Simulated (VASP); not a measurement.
MgCd2SO2: single point with PBE

MgCd2SO2:

```xyz
6
Lattice="4.2382 0.0000 0.0000 -2.1191 3.6704 0.0000 0.0000 0.0000 6.7044" Properties=species:S:1:pos:R:3 pbc="T T T"
Mg    0.0000    0.0000    0.0000
Cd    0.0000    2.4469    5.0026
Cd    2.1191    1.2235    1.7018
S     0.0000    0.0000    3.3522
O     0.0000    0.0000    4.7795
O     0.0000    0.0000    1.9249
```

The cell was generated, and may not be a known phase.

```yaml
Program: VASP 6.6.1
Task: single point
Functional: PBE
Potentials_or_basis: VASP PAW PBE potentials, release 64 (Mg, Cd, S, O)
Cutoff: 520 eV
k_mesh: 6 × 6 × 4
Occupations: gaussian, width 0.1 eV
Spin: no spin polarisation
```

* Pressure: 25.9 GPa
* Largest force: 10.592 eV/Å
* Band gap on the k mesh: zero (bands 22 and 23 overlap by 0.82 eV)

Forces in eV/Å, atoms in the order of the input:
```
Mg    0.000   0.000   0.000
Cd    0.000   0.000   0.332
Cd    0.000   0.000  -0.332
S     0.000   0.000   0.000
O     0.000   0.000  10.592
O     0.000   0.000 -10.592
```

Stress tensor (GPa, compression positive):
```
10.80  0.00  0.00
 0.00 10.80  0.00
 0.00  0.00 55.96
```

Levels at points of the mesh, in eV from the Fermi level:
| k point | band 19 | band 20 | band 21 | band 22 | band 23 | band 24 | band 25 | band 26 |
| --- | --- | --- | --- | --- | --- | --- | --- | --- |
| (0.00, 0.00, 0.00) | -5.68 | -2.05 | -1.16 | 0.21 | 0.21 | 1.33 | 3.70 | 3.70 |
| (0.50, 0.00, 0.00) | -3.50 | -2.33 | -0.55 | -0.14 | 0.02 | 1.78 | 2.69 | 3.11 |
| (0.00, 0.00, 0.50) | -4.94 | -3.98 | 0.29 | 0.29 | 0.66 | 2.39 | 4.04 | 4.28 |
| (0.50, 0.00, 0.50) | -2.91 | -1.38 | -1.18 | -0.77 | 0.13 | 1.35 | 1.56 | 3.83 |

Wall time 110 s on 1 thread of Intel Xeon 8259CL (shared host), peak memory 0.26 GiB.

Caveat: the stress differs along the axes, from 11 to 56 GPa; forces of over 1 eV/Å act on the atoms, so gaps and moduli don't describe the material at rest.
